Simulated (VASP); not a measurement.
Write the native input for VASP 6.6.1 that does the following.

```yaml
Task: relaxation of cell and atoms
Functional: PBEsol
Potentials_or_basis: VASP PAW PBE potentials, release 64 (Pd)
Cutoff: 500 eV
k_mesh: 5 × 5 × 5
Occupations: fermi-dirac, width 0.1 eV
Spin: no spin polarisation
Dipole_correction: no
Further_INCAR_settings: ALGO = Normal; EDIFF = 1e-07; IBRION = 2; EDIFFG = -0.01; NSW = 80; ISIF = 3
```

The structure of Pd lies in POSCAR:

```
Pd
1.0
    4.9008408999      0.0000000000      0.0000000000
    0.0000000000      4.9008408999      0.0000000000
    0.0000000000      0.0000000000      4.9008408999
Pd
8
Direct
    0.0000000000      0.0000000000      0.0000000000
    0.5000000000      0.5000000000      0.5000000000
    0.2500000000      0.0000000000      0.5000000000
    0.7500000000      0.0000000000      0.5000000000
    0.5000000000      0.2500000000      0.0000000000
    0.5000000000      0.7500000000      0.0000000000
    0.0000000000      0.5000000000      0.2500000000
    0.0000000000      0.5000000000      0.7500000000
```

These files were run (other wordings do the same):

INCAR

```
ALGO = Normal ; EDIFF = 1E-7
EDIFFG = -0.01 ; ENCUT = 500
GGA = PS ; GGA_COMPAT = F
IBRION = 2 ; ISIF = 3
ISMEAR = -1 ; LASPH = T
LCHARG = F ; LREAL = F
LWAVE = F ; NELM = 120
NELMIN = 4 ; NSW = 80
PREC = Accurate ; SIGMA = 0.1
```

KPOINTS

```
k-points
0
Gamma
  5 5 5
```

Potentials or basis: VASP PAW PBE potentials, release 64 (Pd).

Launch:

```console
$ cat potpaw_PBE.64/Pd/POTCAR > POTCAR
$ mpirun -np 1 vasp_std > vasp.out
```

Results of the run:

| Quantity | Value |
| --- | --- |
| Relaxed volume | 14.96 Å³/atom |
| Relaxed cell | a = 4.928 Å, b = 4.928 Å, c = 4.928 Å, α = 90.00°, β = 90.00°, γ = 90.00° |
| Space group after relaxing (to 0.1 Å) | Pm-3n (No. 223) |
| Energy gained by relaxing | 2.4 meV/atom |
| Ionic steps | 3 |
| Pressure after relaxing | 0.0 GPa |
| Band gap on the k mesh | zero (bands 40 and 41 overlap by 0.27 eV) |

Caveat: the PAW data sets were made with another functional, which shifts forces and pressure a little.

Wall time 2.5 min on 1 thread of Intel Xeon 8481C, with other jobs on the host, peak memory 0.22 GiB.
